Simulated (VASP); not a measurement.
Wanted: the native input for a VASP 6.6.1 run.

```yaml
Task: single point
Functional: r2SCAN
Potentials_or_basis: VASP PAW PBE potentials, release 64 (Li_sv, Te, H)
Cutoff: 830 eV
k_mesh: 6 × 6 × 6
Occupations: gaussian, width 0.01 eV
Spin: no spin polarisation
Dipole_correction: no
Further_INCAR_settings: ALGO = Normal; EDIFF = 1e-06; NBANDS = 16
```

Crystal: Li3TeH.

```
Li Te H
1.0
     4.11244    0.00000    0.00000
     0.00000    4.11244    0.00000
     0.00000    0.00000    4.11244
Li Te H
3 1 1
Direct
  0.50000 0.00000 0.50000
  0.00000 0.50000 0.50000
  0.50000 0.50000 0.00000
  0.00000 0.00000 0.00000
  0.50000 0.50000 0.50000
```

One way to write it, as run:

POSCAR

```
Li3TeH
1.0
    4.1124380765      0.0000000000      0.0000000000
    0.0000000000      4.1124380765      0.0000000000
    0.0000000000      0.0000000000      4.1124380765
Li Te H
3 1 1
Direct
    0.5000000000      0.0000000000      0.5000000000
    0.0000000000      0.5000000000      0.5000000000
    0.5000000000      0.5000000000      0.0000000000
    0.0000000000      0.0000000000      0.0000000000
    0.5000000000      0.5000000000      0.5000000000
```

INCAR.step1

```
SYSTEM = Li3TeH
  ALGO = Normal
  EDIFF = 1E-5
  ENCUT = 830
  GGA = PE
  GGA_COMPAT = .False.
  ISMEAR = 0
  LASPH = .True.
  LCHARG = .False.
  LREAL = .False.
  LWAVE = .True.
  NBANDS = 16
  NELM = 120
  PREC = Accurate
  SIGMA = 0.01
```

INCAR.step2

```
SYSTEM = Li3TeH
  ALGO = Normal
  EDIFF = 1E-6
  ENCUT = 830
  GGA_COMPAT = .False.
  ISIF = 2
  ISMEAR = 0
  ISTART = 1
  LASPH = .True.
  LCHARG = .False.
  LMIXTAU = .True.
  LREAL = .False.
  LWAVE = .False.
  METAGGA = R2SCAN
  NBANDS = 16
  NELM = 120
  PREC = Accurate
  SIGMA = 0.01
```

KPOINTS

```
k-points
0
Gamma
  6 6 6
  0 0 0
```

Potentials or basis: VASP PAW PBE potentials, release 64 (Li_sv, Te, H).

The run is started by

```bash
$ cat potpaw_PBE.64/Li_sv/POTCAR potpaw_PBE.64/Te/POTCAR potpaw_PBE.64/H/POTCAR > POTCAR
$ cp INCAR.step1 INCAR
$ mpirun -np 1 vasp_std > vasp.out
$ cp INCAR.step2 INCAR
$ mpirun -np 1 vasp_std > vasp.out
```

It gave:

| Item | Value |
| --- | --- |
| Pressure | 2.1 GPa |
| Band gap on the k mesh | 3.53 eV (least direct gap 4.48 eV) |

Caveat: the PAW data sets were made with another functional, which shifts forces and pressure a little; spin-orbit coupling is left out, which moves the levels of the heavy elements.

Run time: 5.1 min on 1 thread of Intel Xeon 8481C, with other jobs on the host, peak memory 0.29 GiB.
